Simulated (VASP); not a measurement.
FeS2: relaxation of the atoms with PBEsol

Crystal: FeS2.

```
CELL_PARAMETERS angstrom
4.36741 0.00000 0.00000
0.00000 5.33314 0.00000
0.00000 0.00000 3.24409
ATOMIC_POSITIONS crystal
Fe 0.50000 0.50000 0.50000
Fe 0.00000 0.00000 0.00000
S 0.29503 0.87421 0.50000
S 0.70497 0.12579 0.50000
S 0.20497 0.37421 0.00000
S 0.79503 0.62579 0.00000
```

This cell differs from its parent crystal: strain along c alone, the other axes held: -3.0 %.

| Quantity | Value |
| --- | --- |
| Program | VASP 6.6.1 |
| Task | relaxation of the atoms |
| Functional | PBEsol |
| Potentials or basis | VASP PAW PBE potentials, release 64 (Fe, S) |
| Cutoff | 520 eV |
| k mesh | 6 × 6 × 8 |
| Occupations | gaussian, width 0.02 eV |
| Spin | no spin polarisation |
| Dipole correction | no |
| Further INCAR settings | ALGO = Normal; EDIFF = 1e-07; IBRION = 2; EDIFFG = -0.008; NSW = 60 |

| Quantity | Value |
| --- | --- |
| Energy gained by relaxing | 0.4 meV/atom |
| Ionic steps | 4 |
| Pressure after relaxing | 6.2 GPa |
| Largest force after relaxing | 0.005 eV/Å |
| Band gap on the k mesh | 0.89 eV (least direct gap 1.24 eV) |

Forces on the atoms (eV/Å):
```
Fe   0.000  0.000  0.000
Fe   0.000  0.000  0.000
S    0.000  0.005  0.000
S    0.000 -0.005  0.000
S    0.000  0.005  0.000
S    0.000 -0.005  0.000
```

Stress tensor (GPa, compression positive):
```
 4.85  0.00  0.00
 0.00  2.43  0.00
 0.00  0.00 11.44
```

The path:
```tsv
step	energy change (eV)	largest force (eV/Å)	pressure (GPa)
1	0.0000	0.1424	6.43
2	-0.0023	0.0339	6.26
3	-0.0024	0.0273	6.23
4	-0.0025	0.0050	6.24
```

Final structure:
```
CELL_PARAMETERS angstrom
4.36741 0.00000 0.00000
0.00000 5.33314 0.00000
0.00000 0.00000 3.24409
ATOMIC_POSITIONS crystal
Fe 0.50000 0.50000 0.50000
Fe 0.00000 0.00000 0.00000
S 0.29701 0.87441 0.50000
S 0.70299 0.12559 0.50000
S 0.20299 0.37441 0.00000
S 0.79701 0.62559 0.00000
```

Levels at points of the mesh, in eV from the valence-band top:
| k point | band 16 | band 17 | band 18 | band 19 | band 20 | band 21 | band 22 | band 23 | band 24 |
| --- | --- | --- | --- | --- | --- | --- | --- | --- | --- |
| (0.00, 0.00, 0.00) | -1.32 | -1.25 | -1.04 | -0.95 | -0.68 | 1.18 | 1.47 | 2.86 | 3.30 |
| (0.50, 0.00, 0.00) | -1.44 | -0.97 | -0.97 | -0.10 | -0.10 | 1.91 | 1.91 | 1.95 | 1.95 |
| (0.00, 0.50, 0.00) | -1.26 | -1.14 | -1.14 | -0.42 | -0.42 | 1.14 | 1.14 | 2.45 | 2.45 |
| (0.50, 0.50, 0.00) | -1.49 | -1.36 | -1.36 | -1.14 | -1.14 | 1.43 | 1.43 | 2.09 | 2.09 |
| (0.00, 0.00, 0.50) | -1.73 | -1.21 | -1.21 | -0.46 | -0.46 | 1.66 | 1.66 | 1.67 | 1.67 |
| (0.50, 0.00, 0.50) | -1.34 | -1.05 | -1.05 | -0.40 | -0.40 | 1.57 | 1.57 | 1.96 | 1.96 |
| (0.00, 0.50, 0.50) | -2.22 | -1.83 | -1.83 | -0.44 | -0.44 | 0.89 | 0.89 | 2.25 | 2.25 |
| (0.50, 0.50, 0.50) | -1.74 | -0.84 | -0.84 | -0.42 | -0.42 | 1.52 | 1.52 | 2.15 | 2.15 |

It took 2.3 min on 4 MPI ranks on Intel(R) Xeon(R) Platinum 8175M CPU @ 2.50GHz (Skylake/Cascade Lake), on a shared host, peak memory 0.25 GiB a rank.

Caveat: the cell differs from its parent crystal (strain along c alone, the other axes held: -3.0 %); the PAW data sets were made with another functional, which shifts forces and pressure a little. A k mesh can miss the band edges.
